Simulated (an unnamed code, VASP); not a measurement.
# One calculation of HfN, two programs

Contents of INCAR:

```
PREC = Accurate
ENCUT = 520
EDIFF = 1E-6
ISMEAR = 1
SIGMA = 0.1
LREAL = F
LASPH = T
NELM = 120
ALGO = Normal
ISIF = 2
LWAVE = F
LCHARG = F
LDIPOL = T
IDIPOL = 3
DIPOL = 0.5 0.5 0.682
GGA = PE
NBANDS = 74
GGA_COMPAT = F
NELMDL = -8
```

File KPOINTS:

```
regular mesh
0
Gamma
  6 6 1
```

POSCAR

```
HfN
1.0
    0.0000000292      6.2656420363      0.0000000000
   -5.4262051890     -3.1328209929      0.0000000000
    0.0000000000      0.0000000000     26.1405933032
Hf N
8 8
Direct
    0.0000000000      1.0000000000      0.6232623344
   -0.0159518291      0.5103431880      0.6017682700
    0.5262950171      1.0159518291      0.6017682700
    0.4896568120      0.4737049829      0.6017682700
    0.3409144613      0.1691748244      0.7184043325
    0.3333333333      0.6666666667      0.7149487913
    0.8308251756      0.1717396370      0.7184043325
    0.8282603630      0.6590855387      0.7184043325
    0.1709120069      0.3502428833      0.6521221734
    0.1793308764      0.8290879931      0.6521221734
    0.6666666667      0.3333333333      0.6553222850
    0.6497571167      0.8206691236      0.6521221734
    0.4975605641      0.5010279139      0.7506016150
    0.4989720861     -0.0034673498      0.7506016150
    0.0034673498      0.5024394359      0.7506016150
    0.0000000000      0.0000000000      0.7474837053
```

Input for the unnamed code:

```yaml
crystal:
  lattice:
    - [2.92e-08, 6.2656420363, 0.0]
    - [-5.426205189, -3.1328209929, 0.0]
    - [0.0, 0.0, 26.1405933032]
  atoms:
    - { symbol: Hf, position: [0.0, 1.0, 0.6232623344] }
    - { symbol: Hf, position: [-0.0159518291, 0.510343188, 0.60176827] }
    - { symbol: Hf, position: [0.5262950171, 1.0159518291, 0.60176827] }
    - { symbol: Hf, position: [0.489656812, 0.4737049829, 0.60176827] }
    - { symbol: "N", position: [0.1709120069, 0.3502428833, 0.6521221734] }
    - { symbol: "N", position: [0.1793308764, 0.8290879931, 0.6521221734] }
    - { symbol: "N", position: [0.6666666667, 0.3333333333, 0.655322285] }
    - { symbol: "N", position: [0.6497571167, 0.8206691236, 0.6521221734] }
    - { symbol: Hf, position: [0.3409144613, 0.1691748244, 0.7184043325] }
    - { symbol: Hf, position: [0.3333333333, 0.6666666667, 0.7149487913] }
    - { symbol: Hf, position: [0.8308251756, 0.171739637, 0.7184043325] }
    - { symbol: Hf, position: [0.828260363, 0.6590855387, 0.7184043325] }
    - { symbol: "N", position: [0.4975605641, 0.5010279139, 0.750601615] }
    - { symbol: "N", position: [0.4989720861, -0.0034673498, 0.750601615] }
    - { symbol: "N", position: [0.0034673498, 0.5024394359, 0.750601615] }
    - { symbol: "N", position: [0.0, 0.0, 0.7474837053] }
basis:
  ecutwfc: 420
kpoints:
  mp_grid: { grid: [6, 6, 1] }
hamiltonian:
  xc: pbe
  pseudopotentials: { kind: paw, paw: { folder: soft_1 } }
scf:
  occupations: { method: methfessel_paxton, width: 0.1 }
  n_extra_bands: 16
  max_iter: 160
output:
  forces: true
  eigenvalues: true
efield:
  axis: 3
  dipole_correction: true
```

Alike in both runs: task single point; functional PBE; k mesh 6 × 6 × 1; occupations methfessel-paxton of order 1, width 0.1 eV; no spin polarisation.

|  | VASP | unnamed code |
| --- | --- | --- |
| version | VASP 6.6.1 | unnamed code |
| potentials or method | VASP PAW PBE potentials, release 64 (Hf_pv, N) | scalar-relativistic, plane waves, PAW |
| plane-wave cutoff (eV) | 520 | 420 |
| valence electrons in the cell | 120 | 248 |

```tsv
	VASP	unnamed code	unnamed code less VASP
gap on the k mesh at the Fermi level (eV)	none	none	-
rms of the force components (eV/Å)	0.426	0.420	-0.0063
```

A gap of «none» marks a metal or a gap that the smearing closes. With one functional, cell and mesh, what is left measures potentials, basis and numerics. VASP's potentials hold 120 valence electrons a cell and the unnamed code's 248, so a difference there can come from the potentials and not from the codes.

Spin-orbit coupling is off throughout.

Run times:

- unnamed code: 4.6 s of wall time on 1 NVIDIA H100 GPU, with 4 threads of an AMD EPYC 7R13 (Zen 3).

Each run was timed once on a shared host, so it is rough. A run may also have computed things that aren't shown. The unnamed code was a development build. These times show the scale of the cost.
